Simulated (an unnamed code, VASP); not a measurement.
One calculation of Ba3TaGa3Si2O14, two programs

```
CELL_PARAMETERS angstrom
8.51500 0.00000 0.00000
-4.25750 7.37421 0.00000
0.00000 0.00000 5.39968
ATOMIC_POSITIONS crystal
Ba 0.43201 0.00000 0.00000
Ba 0.00000 0.43201 0.00000
Ba 0.56799 0.56799 0.00000
Ta 0.00000 0.00000 0.00000
Ga 0.74563 0.00000 0.50000
Ga 0.00000 0.74563 0.50000
Ga 0.25437 0.25437 0.50000
Si 0.33333 0.66667 0.47789
Si 0.66667 0.33333 0.52211
O 0.33333 0.66667 0.78668
O 0.66667 0.33333 0.21332
O 0.47357 0.29797 0.65164
O 0.70203 0.17560 0.65164
O 0.82440 0.52643 0.65164
O 0.29797 0.47357 0.34836
O 0.17560 0.70203 0.34836
O 0.52643 0.82440 0.34836
O 0.21863 0.10375 0.22605
O 0.89625 0.11488 0.22605
O 0.88512 0.78137 0.22605
O 0.10375 0.21863 0.77395
O 0.11488 0.89625 0.77395
O 0.78137 0.88512 0.77395
```

Change from the starting cell: z stretched by +4 %.

Alike in both runs: task electric field gradients; functional PBE; k mesh 3 × 3 × 4; occupations fermi-dirac, width 0.02 eV; no spin polarisation.

|  | VASP | unnamed code |
| --- | --- | --- |
| version | VASP 6.6.1 | unnamed code |
| potentials or method | VASP PAW PBE potentials, release 64 (Ba_sv, Ta_pv, Ga_d, Si, O) | plane-wave PAW, scalar-relativistic |
| plane-wave cutoff (eV) | 520 | 420 |
| valence electrons in the cell | 172 | 174 |

```csv
,VASP,unnamed code,unnamed code less VASP
gap on the k mesh at the Fermi level (eV),3.45,3.48,+0.029
pressure (GPa),-1.7,-2.5,-0.83
"traceless stress, the component that is largest in VASP (GPa)",-4.77,-4.75,+0.024
rms of the force components (eV/Å),0.398,0.390,-0.0081
size of Vzz on the site where it differs most (V/Å²),144.3,175.2,+30.89
```

Atom by atom the forces differ by 0.021 eV/Å (rms over components). The functional is the same, so the differences come from potentials, cutoffs and numerics. VASP's potentials hold 172 valence electrons a cell and the unnamed code's 174, so a difference there can come from the potentials and not from the codes.

Spin-orbit coupling is off throughout.

Run times:

- unnamed code: 53 s of wall time on 2 threads of an Intel Xeon at 2.5 GHz (Skylake/Cascade Lake), started by `dft run input.yaml --threads 2 --pin off --max-ram 5120MiB --backend cpu --events-out ev --progress --plain --runs-dir out`.

Each time is that of a single run on a shared host, so it is rough. A time includes anything else that the run computed. The unnamed code was a development build. These times show the scale of the cost.
